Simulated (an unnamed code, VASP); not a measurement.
**InAs in VASP and in the unnamed code**

```
In As
1.0
     0.00000    2.77784    2.77784
     2.77784    0.00000    2.77784
     2.77784    2.77784    0.00000
In As
1 1
Cartesian
  2.9642 2.7778 2.7778
  -0.2856 0.0000 0.0000
```

Change from the starting cell: mode 4 frozen in at -0.288 Å, equal normal strain along x, y and z -0.0083.

Alike in both runs: task single point; functional LDA; k mesh 14 × 14 × 14; occupations gaussian, width 0.15 eV; no spin polarisation.

```csv
,VASP,unnamed code
version,VASP 6.6.1,unnamed code
potentials or method,"VASP PAW LDA potentials, release 64 (In_d, As), cutoff 500 eV","scalar-relativistic, plane waves, PAW"
valence electrons in the cell,18,28
```

VASP gave:

| Property | Result |
| --- | --- |
| gap on the k mesh at the Fermi level (eV) | none |
| pressure (GPa) | 10.3 |
| traceless stress, the component that is largest in VASP (GPa) | 22.27 |
| rms of the force components (eV/Å) | 2.043 |

Task: Estimate the unnamed code's values.

Result: gap on the k mesh at the Fermi level (eV): none; pressure (GPa): 10.1; traceless stress, the component that is largest in VASP (GPa): 22.12; rms of the force components (eV/Å): 2.022.

LDA's correlation is that of Perdew and Zunger in VASP and of Perdew and Wang (1992) in the unnamed code. Atom by atom the forces differ by 0.021 eV/Å (rms over components). A gap of «none» marks a metal or a gap that the smearing closes. VASP's potentials hold 18 valence electrons a cell and the unnamed code's 28, so a difference there can come from the potentials and not from the codes.

Run times:

|  | VASP | unnamed code |
| --- | --- | --- |
| wall time | not given | 33 s |
| run on | 1 core | 1 thread |
| processor | Intel Xeon 6975P-C | Arm Neoverse N1 |
| launch command | `mpirun -np 1 vasp_std > vasp.out` | `dft run input.yaml --threads 1 --pin off --max-ram 2048MiB --backend cpu --events-out ev --progress --plain --runs-dir out` |

Each run was timed once on a shared host, so it is rough. A time includes anything else that the run computed. The unnamed code was a development build.
